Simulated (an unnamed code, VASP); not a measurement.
**One calculation of ZrSi2, two programs**

```
Zr Si
1.0
     1.85300   -7.36750    0.00000
     1.85300    7.36750    0.00000
     0.00000    0.00000    3.67200
Zr Si
2 4
Direct
  0.89460 0.10540 0.25000
  0.10540 0.89460 0.75000
  0.55220 0.44780 0.25000
  0.44780 0.55220 0.75000
  0.24960 0.75040 0.25000
  0.75040 0.24960 0.75000
```

Alike in both runs: task relaxation of cell and atoms; functional PBEsol; k mesh 6 × 6 × 6; occupations fermi-dirac, width 0.1 eV; no spin polarisation.

```csv
,VASP,unnamed code
version,VASP 6.6.1,unnamed code
potentials or method,"VASP PAW PBE potentials, release 64 (Zr_sv, Si)",PAW plane waves
plane-wave cutoff (eV),600,420
valence electrons in the cell,40,40
```

|  | VASP | unnamed code | unnamed code less VASP |
| --- | --- | --- | --- |
| gap on the k mesh at the Fermi level, each at its own relaxed structure (eV) | none | none | - |
| relaxed volume (Å³/atom) | 16.33 | 16.32 | -0.014 |
| relaxed length of the cell vector where the two differ most in proportion (Å) | 7.500 | 7.498 | -0.0020 |

VASP's potentials were made for PBE, not for PBEsol, and the unnamed code warns of the same on its side. A gap of «none» marks a metal or a gap that the smearing closes.

Cost of the runs:

|  | VASP | unnamed code |
| --- | --- | --- |
| wall time | not given | 26 s |
| run on | 1 core | 2 threads |
| processor | Intel Xeon 6975P-C (Granite Rapids) | Arm Neoverse V1 |
| launch command | `mpirun -np 1 vasp_std > vasp.out` | `dft run input.yaml --threads 2 --pin off --max-ram 5632MiB --backend cpu --events-out ev --progress --plain --runs-dir out` |

Each time is that of a single run on a shared host, so it is rough. The unnamed code's time covers its whole relaxation, of 6 steps. The unnamed code was a development build.
